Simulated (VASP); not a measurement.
# Be16H (a cell with a defect) in VASP: single point with LDA

Aim: the single point of Be16H (a cell with a defect) with LDA.

All numbers are computed with VASP 6.6.1; they aren't measurements. Logs are shortened: lines on timing, memory, paths and dates and some standing lists are left out, and cuts for length are marked.

## 1. The cell of the first run

The cell holds a defect, 17 atoms: a = 4.580 Å, b = 3.966 Å, c = 7.177 Å, α = 90.00°, β = 90.00°, γ = 90.00°.

## 2. Single point, LDA

The input, INCAR:

```
SYSTEM = Be16H
PREC = Accurate ; ENCUT = 520
EDIFF = 1E-6 ; ISMEAR = 0
SIGMA = 0.15 ; LREAL = Auto
LASPH = .TRUE. ; NELM = 100
ALGO = Normal ; ISIF = 2
LWAVE = .FALSE. ; LCHARG = .TRUE.
GGA = CA ; LELF = .TRUE.
LVHAR = .TRUE. ; NBANDS = 30
```

The input, KPOINTS:

```
Automatic mesh
0
G
  5 6 4
  0 0 0
```

The input, POSCAR:

```
Be16H
1.0
   -2.2900000000     -3.9663960000      0.0000000000
    3.4350000000     -1.9831980000      0.0000000000
    0.0000000000      0.0000000000      7.1768600000
Be H
16 1
Direct
    0.7422333677      0.5109008477      0.0023875344
    0.4910009778      0.3483336941      0.2508991397
    0.7431042245      0.5247632239      0.4973644463
    0.4846590055      0.3529962511      0.7533396221
    0.4909645065      0.0136357263     -0.0005084396
    0.2426043320      0.8449731937      0.2469745822
    0.4850627635      0.0085967186      0.4970247434
    0.2416988994      0.8450918427      0.7499987460
    0.2421319890      0.5161217627      0.0030146889
   -0.0064528074      0.3486960906      0.2508149804
    0.2415297001      0.5165528423      0.4997313588
   -0.0005263656      0.3516773283      0.7531223961
   -0.0062680573      0.0134815572     -0.0003926508
    0.7426011281      0.8519844493      0.2482719462
    0.0000762119      0.0102671107      0.4970332430
    0.7429377426      0.8403582040      0.7533589899
    0.7377234870      0.1854497191      0.6254990344
```

Potentials or basis: VASP PAW LDA potentials, release 64 (Be, H).

Started as:

```
$ cat potpaw_LDA.64/Be/POTCAR potpaw_LDA.64/H/POTCAR > POTCAR
$ mpirun -np 1 vasp_std > vasp.out
```

OUTCAR:

```text
SYSTEM = Be16H
   PREC = Accurate
   ENCUT = 520
   EDIFF = 1E-6
   ISMEAR = 0
   LREAL = Auto
   LASPH = .TRUE.
   NELM = 100
   ISIF = 2
   GGA = CA

 ion  position               nearest neighbor table
   1  0.742  0.511  0.002-  16 2.21  10 2.22   2 2.22  14 2.22   4 2.23  12 2.23   5 2.28  13 2.28
                             9 2.29   9 2.29  13 2.30   5 2.30
   2  0.491  0.348  0.251-   9 2.22   1 2.22   7 2.22  11 2.22   3 2.23   5 2.24   6 2.27  10 2.28
                            14 2.28   6 2.30  10 2.30  14 2.31
   3  0.743  0.525  0.497-  17 1.63  14 2.21  10 2.22  16 2.22   2 2.23   7 2.25  15 2.26  11 2.28
                            12 2.28   4 2.29  11 2.30  15 2.36   7 2.36
   4  0.485  0.353  0.753-  17 1.62   9 2.21   5 2.22  12 2.22  11 2.23   1 2.23   8 2.25  16 2.27
                             3 2.29   7 2.29   8 2.30  16 2.35  12 2.36
   5  0.491  0.014  0.999-   6 2.21  16 2.22  14 2.22   4 2.22   8 2.23   2 2.24  13 2.28   9 2.28
                             1 2.28   9 2.30   1 2.30  13 2.30
   6  0.243  0.845  0.247-   9 2.18   7 2.21  15 2.21   5 2.21  13 2.21  11 2.23   2 2.27  10 2.28
                            14 2.29  14 2.29   2 2.30  10 2.30
   7  0.485  0.009  0.497-  17 1.64   6 2.21  15 2.22   2 2.22   8 2.23  14 2.23  11 2.25   3 2.25
                            16 2.29   4 2.29  11 2.30  15 2.36   3 2.36
   8  0.242  0.845  0.750-  11 2.22  13 2.22  15 2.22   5 2.23   7 2.23   9 2.24   4 2.25  12 2.25
                            16 2.28  12 2.30  16 2.30   4 2.30
   9  0.242  0.516  0.003-   6 2.18   4 2.21  12 2.21  10 2.21   2 2.22   8 2.24  13 2.28   5 2.28
                             1 2.29   1 2.29  13 2.30   5 2.30
  10  0.994  0.349  0.251-   9 2.21   1 2.22  11 2.22  15 2.22   3 2.22  13 2.24   6 2.28   2 2.28
                            14 2.28   6 2.30   2 2.30  14 2.30
  11  0.242  0.517  0.500-   8 2.22  10 2.22   2 2.22  12 2.23   4 2.23   6 2.23   7 2.25  15 2.25
                             3 2.28  15 2.29   3 2.30   7 2.30
  12  0.999  0.352  0.753-   9 2.21  13 2.22   4 2.22  11 2.23   1 2.23   8 2.25  16 2.27  15 2.28
                             3 2.28   8 2.30  16 2.34   4 2.36
  13  0.994  0.013  1.000-   6 2.21  16 2.22  14 2.22  12 2.22   8 2.22  10 2.24   5 2.28   9 2.28
                             1 2.28   9 2.30   1 2.30   5 2.30
  14  0.743  0.852  0.248-   3 2.21  13 2.22   5 2.22   1 2.22   7 2.23  15 2.23  10 2.28   2 2.28
                             6 2.29   6 2.29  10 2.30   2 2.31
  15  0.000  0.010  0.497-   6 2.21  10 2.22   7 2.22   8 2.22  14 2.23  11 2.25   3 2.26  12 2.28
                            16 2.29  11 2.29   3 2.36   7 2.36
  16  0.743  0.840  0.753-   1 2.21  13 2.22   5 2.22   3 2.22   4 2.27  12 2.27   8 2.28   7 2.29
                            15 2.29   8 2.30  12 2.34   4 2.35
  17  0.738  0.185  0.625-   4 1.62   3 1.63   7 1.64

  LATTYP: Found a simple orthorhombic cell.
 ALAT       =     3.9663962620
 B/A-ratio  =     1.1547004875
 C/A-ratio  =     1.8094157835

  Lattice vectors:

 A1 = (  -3.4350000000,   1.9831980000,   0.0000000000)
 A2 = (  -2.2900000000,  -3.9663960000,   0.0000000000)
 A3 = (   0.0000000000,   0.0000000000,   7.1768600000)

Analysis of symmetry for initial positions (statically):
=====================================================================
 Subroutine PRICEL returns:
 Original cell was already a primitive cell.

 Routine SETGRP: Setting up the symmetry group for a
 simple orthorhombic supercell.

 Subroutine GETGRP returns: Found  1 space group operations
 (whereof  1 operations were pure point group operations)
 out of a pool of  8 trial point group operations.

The static configuration has the point symmetry C_1 .

Analysis of symmetry for dynamics (positions and initial velocities):
=====================================================================
 Subroutine PRICEL returns:
 Original cell was already a primitive cell.

 Routine SETGRP: Setting up the symmetry group for a
 simple orthorhombic supercell.

 Subroutine GETGRP returns: Found  1 space group operations
 (whereof  1 operations were pure point group operations)
 out of a pool of  8 trial point group operations.

The dynamic configuration has the point symmetry C_1 .

 Subroutine INISYM returns: Found  1 space group operations
 (whereof  1 operations are pure point group operations),
 and found     1 'primitive' translations

----------------------------------------------------------------------------------------

                                     Primitive cell

  volume of cell :     130.3755

  direct lattice vectors                    reciprocal lattice vectors
[... 58 lines left out ...]
     0.036390102 -0.021009837  0.000000000    -0.000000000  0.166666667  0.000000000
     0.000000000  0.000000000  0.034834175     0.000000000  0.000000000  0.250000000

  Length of vectors
     0.043668125  0.042019671  0.034834175

  Shift w.r.t. Gamma in fractional coordinates (k-lattice)
     0.000000000  0.000000000  0.000000000

 Subroutine IBZKPT returns following result:
 ===========================================

 Found     62 irreducible k-points:

 Following reciprocal coordinates:
            Coordinates               Weight
  0.000000  0.000000  0.000000      1.000000
  0.200000  0.000000  0.000000      2.000000
  0.400000  0.000000  0.000000      2.000000
  0.000000  0.166667  0.000000      2.000000
  0.200000  0.166667  0.000000      2.000000
 -0.200000  0.166667  0.000000      2.000000
[... 16 lines left out ...]
  0.000000  0.166667 -0.250000      2.000000
  0.200000  0.166667  0.250000      2.000000
 [... further k-points ...]
   k-points           NKPTS =     62   k-points in BZ     NKDIM =     62   number of bands    NBANDS=     30
   number of dos      NEDOS =    301   number of ions     NIONS =     17
   total plane-waves  NPLWV =  58320
   dimension x,y,z NGX =    36 NGY =   30 NGZ =   54
   dimension x,y,z NGXF=    72 NGYF=   60 NGZF=  108
   ions per type =              16   1
   NGX,Y,Z   is equivalent  to a cutoff of  13.07, 12.57, 12.51 a.u.
   NGXF,Y,Z  is equivalent  to a cutoff of  26.13, 25.15, 25.02 a.u.
 SYSTEM =  Be16H
   PREC   = accura    normal or accurate (medium, high low for compatibility)
   ISTART =      0    job   : 0-new  1-cont  2-samecut
   ICHARG =      2    charge: 1-file 2-atom 10-const
   ISPIN  =      1    spin polarized calculation?
   LNONCOLLINEAR =      F non collinear calculations
   LSORBIT =      F    spin-orbit coupling
   LASPH  =      T    aspherical Exc in radial PAW
   ENCUT  =  520.0 eV  38.22 Ry    6.18 a.u.   8.52  7.37 13.34*2*pi/ulx,y,z
   NELM   =    100;   NELMIN=  2; NELMDL= -5     # of ELM steps
   EDIFF  = 0.1E-05   stopping-criterion for ELM
   LREAL  =      T    real-space projection
   EDIFFG = 0.1E-04   stopping-criterion for IOM
   NSW    =      0    number of steps for IOM
   IBRION =     -1    ionic relax: 0-MD 1-quasi-New 2-CG
   NFREE  =      0    steps in history (QN), initial steepest desc. (CG)
   ISIF   =      2    stress and relaxation
   ISYM   =      2    0-nonsym 1-usesym 2-fastsym
   POTIM  = 0.5000    time-step for ionic-motion
   TEBEG  =    0.0;   TEEND  =   0.0 temperature during run
   PSTRESS=    0.0 pullay stress
   NELECT =      33.0000    total number of electrons
   NUPDOWN=      -1.0000    fix difference up-down
   EMIN   =  10.00;   EMAX   =-10.00  energy-range for DOS
   EFERMI =   0.00;   METHOD = LEGACY
   ISMEAR =     0;   SIGMA  =   0.15  broadening in eV -4-tet -1-fermi 0-gaus
   EFERMI_NEDOS =   21; number of points for ismear=-14 and -15
   IALGO  =     38    algorithm
   IMIX   =      4    mixing-type and parameters
     AMIX     =   0.40;   BMIX     =  1.00
     AMIX_MAG =   1.60;   BMIX_MAG =  1.00
  volume/ion in A,a.u.               =       7.67        51.75
  Fermi-wavevector in a.u.,A,eV,Ry     =   1.035573  1.956950 14.591049  1.072412
  Thomas-Fermi vector in A             =   2.169923
   LORBIT       =      0    0 simple, 1 ext, 2 COOP (PROOUT), +10 PAW based schemes
   GGA     = CA    functional components
   LHFCALC =     F    Hartree Fock is set to
   AEXX    =    0.0000 exact exchange contribution
   IVDW    =     0    specifies the selected vdW correction
   LEPSILON=     F    determine dielectric tensor
   LRPA    =     F    only Hartree local field effects (RPA)
 non-spin polarized calculation
 Gauss-broadening in eV      SIGMA  =   0.15
  energy-cutoff  :      520.00
  volume of cell :      130.38
 maximum number of plane-waves:      3532
 NGX is ok and might be reduce to    36

 number of electron      33.0000000 magnetization

 Free energy of the ion-electron system (eV)
  ---------------------------------------------------
  ext. energy  EPLUGINS =         0.00000000
  ---------------------------------------------------
  free energy    TOTEN  =       -69.02852225 eV

  energy without entropy =      -69.01042854  energy(sigma->0) =      -69.01947539

 E-fermi :   7.1782     XC(G=0): -10.6034

 val. band max:        7.1338727483   @ k =   0.4000   0.3333   0.0000
 cond. band min:       7.2182189691   @ k =   0.0000   0.0000   0.0000
 fundamental gap:      0.0843462208
 Fermi energy:         7.1782158736

 k-point     1 :       0.0000    0.0000    0.0000
  band No.  band energies     occupation
      1      -5.3215      2.00000
      2      -3.1576      2.00000
      3      -2.3088      2.00000
      4      -0.3766      2.00000
      5       0.7860      2.00000
      6       1.3466      2.00000
[... 733 lines left out ...]
     27      11.7138      0.00000
     28      12.0290      0.00000

 [... further k-points ...]

 [bands above 28 left out]

------------------------ aborting loop because EDIFF is reached ----------------------------------------

  FORCE on cell =-STRESS in cart. coord.  units (eV):
  Direction    XX          YY          ZZ          XY          YZ          ZX
  --------------------------------------------------------------------------------------
  -------------------------------------------------------------------------------------
  Total       -3.7448816     -3.6916678     -5.7761918      0.0497279     -0.0050598      0.0133777
  in kB      -46.0206398    -45.3666982    -70.9832966      0.6111037     -0.0621795      0.1643974
  external PRESSURE =     -54.1235449 kB  Pullay stress =       0.0000000 kB

 VOLUME and BASIS-vectors are now :
 -----------------------------------------------------------------------------
  energy-cutoff  :      520.00
  volume of cell :      130.38
      direct lattice vectors                 reciprocal lattice vectors
    -2.290000000 -3.966396000  0.000000000    -0.109170306 -0.189088533  0.000000000
     3.435000000 -1.983198000  0.000000000     0.218340611 -0.126059022  0.000000000
     0.000000000  0.000000000  7.176860000     0.000000000  0.000000000  0.139336702

 POSITION                                       TOTAL-FORCE (eV/Angst)
 -----------------------------------------------------------------------------------
      0.05523     -3.95721      0.01714        -0.002935      0.001030     -0.005882
      0.07213     -2.63832      1.80067         0.006137     -0.001030     -0.003663
      0.10085     -3.98815      3.56952        -0.002814      0.017478     -0.006945
      0.10267     -2.62241      5.40661        -0.004917      0.000684     -0.001408
     -1.07747     -1.97440      7.17321        -0.001257      0.001945      0.003308
      2.34692     -2.63801      1.77250         0.014924      0.002986      0.011094
[... 9 lines left out ...]
      1.18530     -4.61338      5.40675        -0.008057      0.015025     -0.007305
     -1.05237     -3.29389      4.48912        -0.038068     -0.020820      0.003680
 -----------------------------------------------------------------------------------
    total drift:                               -0.001681     -0.003657     -0.001207

  FREE ENERGIE OF THE ION-ELECTRON SYSTEM (eV)
  ---------------------------------------------------
  free  energy   TOTEN  =       -69.0285222451 eV

  energy  without entropy=      -69.0104285436  energy(sigma->0) =      -69.01947539
```

Wall time 5.1 min (1 thread of Intel Xeon Platinum 8559C (Emerald Rapids), shared host); peak memory 0.28 GiB.

Results:

```
Free energy            : -69.0285 eV
Pressure               : -5.4 GPa
Largest force          : 0.044 eV/Å
Band gap on the k mesh : zero (an odd number of electrons rules out a gap without spin polarisation)
```

Forces on the atoms (eV/Å):
```
Be  -0.003  0.001 -0.006
Be   0.006 -0.001 -0.004
Be  -0.003  0.017 -0.007
Be  -0.005  0.001 -0.001
Be  -0.001  0.002  0.003
Be   0.015  0.003  0.011
Be   0.013  0.002 -0.002
Be   0.003 -0.005  0.008
Be   0.009 -0.004  0.003
Be  -0.002 -0.003 -0.003
Be   0.006 -0.013  0.002
Be   0.002 -0.006  0.004
Be   0.003  0.001 -0.004
Be   0.003  0.004 -0.004
Be   0.001  0.006  0.002
Be  -0.008  0.015 -0.007
H   -0.038 -0.021  0.004
```

Levels at points of the mesh, in eV from the Fermi level:
```
           k point  band 12  band 13  band 14  band 15  band 16  band 17  band 18  band 19  band 20  band 21
(0.00, 0.00, 0.00)    -4.25    -4.15    -3.66    -0.08     0.04     0.28     0.50     0.84     1.01     1.08
(0.00, 0.50, 0.00)    -4.09    -3.68    -3.67    -2.85    -2.65     0.27     0.50     0.73     0.75     0.94
(0.00, 0.00, 0.50)    -3.60    -2.43    -2.26    -2.11    -2.02     0.44     1.32     1.53     1.68     1.72
(0.00, 0.50, 0.50)    -4.97    -3.86    -3.85    -3.64    -3.58     0.86     1.50     1.55     1.91     2.13
```

The gap in the log of VASP goes by the Fermi energy; the results here count the filled bands.